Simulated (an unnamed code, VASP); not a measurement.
# One calculation of KI, two programs

```
K I
1.0
     0.00000    3.45406    3.52455
     3.45406    0.00000    3.52455
     3.45406    3.45406    0.00000
K I
1 1
Direct
  0.00000 0.00000 0.00000
  0.50000 0.50000 0.50000
```

Change from the starting cell: equal xx and yy strain of -2 %, crystal datasets.

Alike in both runs: task electric field gradients; functional PBEsol; k mesh 8 × 8 × 8; occupations fermi-dirac, width 0.01 eV; no spin polarisation.

|  | VASP | unnamed code |
| --- | --- | --- |
| version | VASP 6.6.1 | unnamed code |
| potentials or method | VASP PAW PBE potentials, release 64 (K_sv, I), cutoff 400 eV | all-electron PAW with datasets made for the crystal, scalar-relativistic |

The unnamed code gave:

```
gap on the k mesh at the Fermi level (eV)                     : 3.92
pressure (GPa)                                                : 0.3
traceless stress, the component that is largest in VASP (GPa) : -0.38
size of Vzz on the site where it differs most (V/Å²)          : 5.5
```

Problem. Estimate VASP's values.

Solution. gap on the k mesh at the Fermi level (eV): 3.91; pressure (GPa): 0.3; traceless stress, the component that is largest in VASP (GPa): -0.39; size of Vzz on the site where it differs most (V/Å²): 5.7.

VASP's potentials were made for PBE, not for PBEsol. The unnamed code ran all-electron here, and VASP with PAW potentials.

Spin-orbit coupling is off throughout.

Run times:

- unnamed code: 8.7 s of wall time on 1 thread of an Intel Xeon Platinum 8375C (Ice Lake), started by `dft run input.yaml --threads 1 --pin off --max-ram 3072MiB --backend cpu --events-out ev --progress --plain --runs-dir out`.

Each time is that of a single run on a host shared with other jobs, which can slow it. A time includes anything else that the run computed. The unnamed code was a development build. These times show the scale of the cost.
